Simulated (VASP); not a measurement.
# Au (Fm-3m) in VASP: single point with LDA

Aim: the single point of Au with LDA.

All numbers are computed with VASP 6.6.1; they aren't measurements. Logs are shortened: lines on timing, memory, paths and dates and some standing lists are left out, and cuts for length are marked.

### 1 The cell of the first run

It takes space group Fm-3m (No. 225, cubic). Conventional cell: a = 3.612 Å, b = 3.612 Å, c = 3.612 Å, α = 90.00°, β = 90.00°, γ = 90.00°. Within 3.4 Å of Au (site symmetry m-3m) lie 12 Au at 2.55 Å.

### 2 Single point, LDA (11.78 Å³/atom)

File INCAR:

```
SYSTEM = Au
PREC = Accurate ; ENCUT = 500
EDIFF = 1E-6 ; ISMEAR = -1
SIGMA = 0.05 ; LREAL = .False.
LASPH = .True. ; NELM = 120
ALGO = Normal ; ISIF = 2
LWAVE = .False. ; LCHARG = .False.
NBANDS = 12 ; GGA_COMPAT = .False.
```

File KPOINTS:

```
Automatic mesh
0
Gamma
  18 18 18
  0 0 0
```

File POSCAR:

```
Au
1.0
    0.0000000000      1.8058097584      1.8058097584
    1.8058097584      0.0000000000      1.8058097584
    1.8058097584      1.8058097584      0.0000000000
Au
1
Direct
    0.0000000000      0.0000000000      0.0000000000
```

Potentials or basis: VASP PAW LDA potentials, release 64 (Au).

Started as:

```console
$ cat potpaw_LDA.64/Au/POTCAR > POTCAR
$ mpirun -np 1 vasp_std > vasp.out
```

OUTCAR:

```text
SYSTEM = Au
   PREC = Accurate
   ENCUT = 500
   EDIFF = 1E-6
   ISMEAR = -1
   LREAL = .False.
   LASPH = .True.
   NELM = 120
   ISIF = 2

 ion  position               nearest neighbor table
   1  0.000  0.000  0.000-

  LATTYP: Found a face centered cubic cell.
 ALAT       =     3.6116195168

  Lattice vectors:

 A1 = (   0.0000000000,   1.8058097584,   1.8058097584)
 A2 = (   1.8058097584,   0.0000000000,   1.8058097584)
 A3 = (   1.8058097584,   1.8058097584,   0.0000000000)

Analysis of symmetry for initial positions (statically):
=====================================================================
 Subroutine PRICEL returns:
 Original cell was already a primitive cell.

 Routine SETGRP: Setting up the symmetry group for a
 face centered cubic supercell.

 Subroutine GETGRP returns: Found 48 space group operations
 (whereof 48 operations were pure point group operations)
 out of a pool of 48 trial point group operations.

The static configuration has the point symmetry O_h .

Analysis of symmetry for dynamics (positions and initial velocities):
=====================================================================
 Subroutine PRICEL returns:
 Original cell was already a primitive cell.

 Routine SETGRP: Setting up the symmetry group for a
 face centered cubic supercell.

 Subroutine GETGRP returns: Found 48 space group operations
 (whereof 48 operations were pure point group operations)
 out of a pool of 48 trial point group operations.

The dynamic configuration has the point symmetry O_h .

 Subroutine INISYM returns: Found 48 space group operations
 (whereof 48 operations are pure point group operations),
 and found     1 'primitive' translations

----------------------------------------------------------------------------------------

                                     Primitive cell

  volume of cell :      11.7773

  direct lattice vectors                    reciprocal lattice vectors
     0.000000000  1.805809758  1.805809758    -0.276884095  0.276884095  0.276884095
     1.805809758  0.000000000  1.805809758     0.276884095 -0.276884095  0.276884095
     1.805809758  1.805809758  0.000000000     0.276884095  0.276884095 -0.276884095

  length of vectors
     2.553800651  2.553800651  2.553800651     0.479577320  0.479577320  0.479577320

  position of ions in fractional coordinates (direct lattice)
     0.000000000  0.000000000  0.000000000

  ion indices of the primitive-cell ions
   primitive index   ion index
                 1           1

----------------------------------------------------------------------------------------

 KPOINTS: Automatic mesh

Automatic generation of k-mesh.
 Grid dimensions read from file:
 generate k-points for:   18   18   18

 Generating k-lattice:

  Cartesian coordinates                     Fractional coordinates (reciprocal lattice)
    -0.015382450  0.015382450  0.015382450     0.055555556  0.000000000  0.000000000
     0.015382450 -0.015382450  0.015382450     0.000000000  0.055555556  0.000000000
     0.015382450  0.015382450 -0.015382450     0.000000000  0.000000000  0.055555556

  Length of vectors
     0.026643184  0.026643184  0.026643184

  Shift w.r.t. Gamma in fractional coordinates (k-lattice)
     0.000000000  0.000000000  0.000000000

 Subroutine IBZKPT returns following result:
 ===========================================

 Found    195 irreducible k-points:

 Following reciprocal coordinates:
            Coordinates               Weight
  0.000000  0.000000  0.000000      1.000000
  0.055556  0.000000  0.000000      8.000000
  0.111111  0.000000  0.000000      8.000000
  0.166667  0.000000  0.000000      8.000000
  0.222222  0.000000  0.000000      8.000000
  0.277778  0.000000  0.000000      8.000000
[... 16 lines left out ...]
 -0.277778  0.055556  0.000000     24.000000
 -0.222222  0.055556  0.000000     24.000000
 [... further k-points ...]
   k-points           NKPTS =    195   k-points in BZ     NKDIM =    195   number of bands    NBANDS=     12
   number of dos      NEDOS =    301   number of ions     NIONS =      1
   total plane-waves  NPLWV =   8000
   dimension x,y,z NGX =    20 NGY =   20 NGZ =   20
   dimension x,y,z NGXF=    40 NGYF=   40 NGZF=   40
   ions per type =               1
   NGX,Y,Z   is equivalent  to a cutoff of  13.02, 13.02, 13.02 a.u.
   NGXF,Y,Z  is equivalent  to a cutoff of  26.04, 26.04, 26.04 a.u.
 SYSTEM =  Au
   PREC   = accura    normal or accurate (medium, high low for compatibility)
   ISTART =      0    job   : 0-new  1-cont  2-samecut
   ICHARG =      2    charge: 1-file 2-atom 10-const
   ISPIN  =      1    spin polarized calculation?
   LNONCOLLINEAR =      F non collinear calculations
   LSORBIT =      F    spin-orbit coupling
   LASPH  =      T    aspherical Exc in radial PAW
   ENCUT  =  500.0 eV  36.75 Ry    6.06 a.u.   4.66  4.66  4.66*2*pi/ulx,y,z
   NELM   =    120;   NELMIN=  2; NELMDL= -5     # of ELM steps
   EDIFF  = 0.1E-05   stopping-criterion for ELM
   LREAL  =      F    real-space projection
   EDIFFG = 0.1E-04   stopping-criterion for IOM
   NSW    =      0    number of steps for IOM
   IBRION =     -1    ionic relax: 0-MD 1-quasi-New 2-CG
   NFREE  =      0    steps in history (QN), initial steepest desc. (CG)
   ISIF   =      2    stress and relaxation
   ISYM   =      2    0-nonsym 1-usesym 2-fastsym
   POTIM  = 0.5000    time-step for ionic-motion
   TEBEG  =    0.0;   TEEND  =   0.0 temperature during run
   PSTRESS=    0.0 pullay stress
   NELECT =      11.0000    total number of electrons
   NUPDOWN=      -1.0000    fix difference up-down
   EMIN   =  10.00;   EMAX   =-10.00  energy-range for DOS
   EFERMI =   0.00;   METHOD = LEGACY
   ISMEAR =    -1;   SIGMA  =   0.05  broadening in eV -4-tet -1-fermi 0-gaus
   EFERMI_NEDOS =   21; number of points for ismear=-14 and -15
   IALGO  =     38    algorithm
   IMIX   =      4    mixing-type and parameters
     AMIX     =   0.40;   BMIX     =  1.00
     AMIX_MAG =   1.60;   BMIX_MAG =  1.00
  volume/ion in A,a.u.               =      11.78        79.48
  Fermi-wavevector in a.u.,A,eV,Ry     =   1.600259  3.024052 34.842211  2.560830
  Thomas-Fermi vector in A             =   2.697423
   LORBIT       =      0    0 simple, 1 ext, 2 COOP (PROOUT), +10 PAW based schemes
   GGA     = CA    functional components
   LHFCALC =     F    Hartree Fock is set to
   AEXX    =    0.0000 exact exchange contribution
   IVDW    =     0    specifies the selected vdW correction
   LEPSILON=     F    determine dielectric tensor
   LRPA    =     F    only Hartree local field effects (RPA)
 non-spin polarized calculation
  energy-cutoff  :      500.00
  volume of cell :       11.78
 maximum number of plane-waves:       310
   NGX =  9   NGY =  9   NGZ =  9

 number of electron      11.0000001 magnetization

 Free energy of the ion-electron system (eV)
  ---------------------------------------------------
  ext. energy  EPLUGINS =         0.00000000
  ---------------------------------------------------
  free energy    TOTEN  =        -2.61989092 eV

  energy without entropy =       -2.61724746  energy(sigma->0) =       -2.61856919

 E-fermi :  17.3873     XC(G=0): -15.2120

 val. band max:       17.3670076679   @ k =  -0.2222   0.2778   0.0556
 cond. band min:      17.4105361980   @ k =  -0.2222   0.2778   0.1111
 fundamental gap:      0.0435285301
 Fermi energy:        17.3873298961

 k-point     1 :       0.0000    0.0000    0.0000
  band No.  band energies     occupation
      1       2.4538      2.00000
      2       9.6339      2.00000
      3       9.6339      2.00000
      4       9.6339      2.00000
      5      12.5273      2.00000
      6      12.5273      2.00000
      7      30.0489      0.00000
      8      36.2524      0.00000
      9      36.2524      0.00000
     10      36.2524      0.00000
     11      42.6792      0.00000
     12      53.3014      0.00000

 k-point     2 :       0.0556    0.0000    0.0000
  band No.  band energies     occupation
      1       2.6093      2.00000
      2       9.5581      2.00000
      3       9.6996      2.00000
      4       9.6996      2.00000
      5      12.4857      2.00000
      6      12.4857      2.00000
      7      30.3145      0.00000
      8      35.5315      0.00000
      9      36.5125      0.00000
     10      36.5125      0.00000
     11      43.5716      0.00000
     12      51.2626      0.00000

 k-point     3 :       0.1111    0.0000    0.0000
  band No.  band energies     occupation
      1       3.0579      2.00000
      2       9.3677      2.00000
      3       9.8716      2.00000
      4       9.8716      2.00000
      5      12.3956      2.00000
      6      12.3956      2.00000
      7      31.0461      0.00000
      8      34.0409      0.00000
      9      37.2731      0.00000
     10      37.2731      0.00000
     11      45.2185      0.00000
     12      48.6606      0.00000
[... 286 lines left out ...]
 k-point    23 :      -0.2778    0.0556    0.0000
  band No.  band energies     occupation
      1       5.3539      2.00000
      2       9.6237      2.00000
      3      10.0174      2.00000
      4      10.0833      2.00000
      5      12.7613      2.00000
      6      13.7869      2.00000
      7      28.6016      0.00000
      8      32.5171      0.00000
      9      38.9540      0.00000
     10      40.8825      0.00000
     11      42.1182      0.00000
     12      43.7117      0.00000

 k-point    24 :      -0.2222    0.0556    0.0000
  band No.  band energies     occupation
      1       4.8589      2.00000
      2       9.0775      2.00000
      3      10.1503      2.00000
      4      10.2276      2.00000
      5      12.2313      2.00000
      6      13.1765      2.00000
      7      30.2989      0.00000
      8      33.1613      0.00000
      9      39.1085      0.00000
     10      40.5608      0.00000
     11      41.6031      0.00000
     12      44.6501      0.00000

 [... further k-points ...]
[... 5 lines left out ...]
  --------------------------------------------------------------------------------------
  -------------------------------------------------------------------------------------
  Total       12.7798496     12.7798496     12.7798496      0.0000000      0.0000000      0.0000000
  in kB     1738.5626417   1738.5626417   1738.5626417      0.0000000      0.0000000      0.0000000
  external PRESSURE =    1738.5626417 kB  Pullay stress =       0.0000000 kB

 VOLUME and BASIS-vectors are now :
 -----------------------------------------------------------------------------
  energy-cutoff  :      500.00
  volume of cell :       11.78
      direct lattice vectors                 reciprocal lattice vectors
     0.000000000  1.805809758  1.805809758    -0.276884095  0.276884095  0.276884095
     1.805809758  0.000000000  1.805809758     0.276884095 -0.276884095  0.276884095
     1.805809758  1.805809758  0.000000000     0.276884095  0.276884095 -0.276884095

 POSITION                                       TOTAL-FORCE (eV/Angst)
 -----------------------------------------------------------------------------------
      0.00000      0.00000      0.00000         0.000000     -0.000000     -0.000000
 -----------------------------------------------------------------------------------
    total drift:                                0.000000      0.000000      0.000000

  FREE ENERGIE OF THE ION-ELECTRON SYSTEM (eV)
  ---------------------------------------------------
  free  energy   TOTEN  =        -2.6198909182 eV

  energy  without entropy=       -2.6172474590  energy(sigma->0) =       -2.61856919
```

It took 19 s on 1 thread of Intel Xeon 8481C, shared host; peak memory 0.14 GiB.

Results:

- Free energy: -2.6199 eV
- Pressure: 173.9 GPa
- Band gap on the k mesh: zero (an odd number of electrons rules out a gap without spin polarisation)

Caveat: the cell stands under pressure; spin-orbit coupling is left out, which moves the levels of the heavy elements.

The gap in the log of VASP goes by the Fermi energy; the results here count the filled bands.